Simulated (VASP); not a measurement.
Wanted: the native input for a VASP 6.6.1 run.

```
Task                   : single point
Functional             : r2SCAN
Potentials or basis    : VASP PAW PBE potentials, release 64 (B, Ti_sv)
Cutoff                 : 550 eV
k mesh                 : 7 × 7 × 5, shifted
Occupations            : methfessel-paxton, width 0.0414 eV
Spin                   : no spin polarisation
Dipole correction      : no
Further INCAR settings : ALGO = Normal; EDIFF = 1e-06; NBANDS = 16
```

The system is TiB2.

```
CELL_PARAMETERS angstrom
0.05490 2.75947 0.00602
2.74761 0.05490 0.06385
1.32248 1.39976 -3.31619
ATOMIC_POSITIONS crystal
B 0.28250 0.39126 0.30455
B 0.68036 0.67736 0.66218
Ti 0.98659 0.04455 0.03573
```

These files were run (other wordings do the same):

POSCAR

```
TiB2
1.0
    0.0549000000      2.7594740000      0.0060230000
    2.7476050000      0.0549000000      0.0638470000
    1.3224820000      1.3997570000     -3.3161910000
B Ti
2 1
Direct
    0.2825040000      0.3912620000      0.3045500000
    0.6803550000      0.6773650000      0.6621790000
    0.9865900000      0.0445460000      0.0357340000
```

INCAR.step1

```
SYSTEM = TiB2
PREC = Accurate
ENCUT = 550
ISMEAR = 1
SIGMA = 0.0414
LREAL = .False.
LASPH = .True.
NELM = 120
NBANDS = 16
GGA = PE
ALGO = Normal
EDIFF = 1E-5
LWAVE = .True.
LCHARG = .False.
GGA_COMPAT = .False.
```

INCAR.step2

```
SYSTEM = TiB2
PREC = Accurate
ENCUT = 550
EDIFF = 1E-6
ISMEAR = 1
SIGMA = 0.0414
LREAL = .False.
LASPH = .True.
NELM = 120
ALGO = Normal
ISIF = 2
LWAVE = .False.
LCHARG = .False.
METAGGA = R2SCAN
LMIXTAU = .True.
NBANDS = 16
ISTART = 1
GGA_COMPAT = .False.
```

KPOINTS

```
Automatic mesh
0
Gamma
  7 7 5
  0.5 0 0.5
```

Potentials or basis: VASP PAW PBE potentials, release 64 (B, Ti_sv).

The run is started by

```sh
$ cat potpaw_PBE.64/B/POTCAR potpaw_PBE.64/Ti_sv/POTCAR > POTCAR
$ cp INCAR.step1 INCAR
$ mpirun -np 1 vasp_std > vasp.out
$ cp INCAR.step2 INCAR
$ mpirun -np 1 vasp_std > vasp.out
```

It gave:

```json
{"Pressure": "46.4 GPa", "Largest force": "3.269 eV/Å", "Band gap on the k mesh": "zero (bands 9 and 10 overlap by 2.02 eV)"}
```

Caveat: the k points lie up to 0.38 Å⁻¹ apart, too coarse for converged energies and pressures of a metal; the PAW data sets were made with another functional, which shifts forces and pressure a little.

Wall time 3.2 min on 1 thread of Intel Xeon 8481C (shared host), peak memory 0.19 GiB.
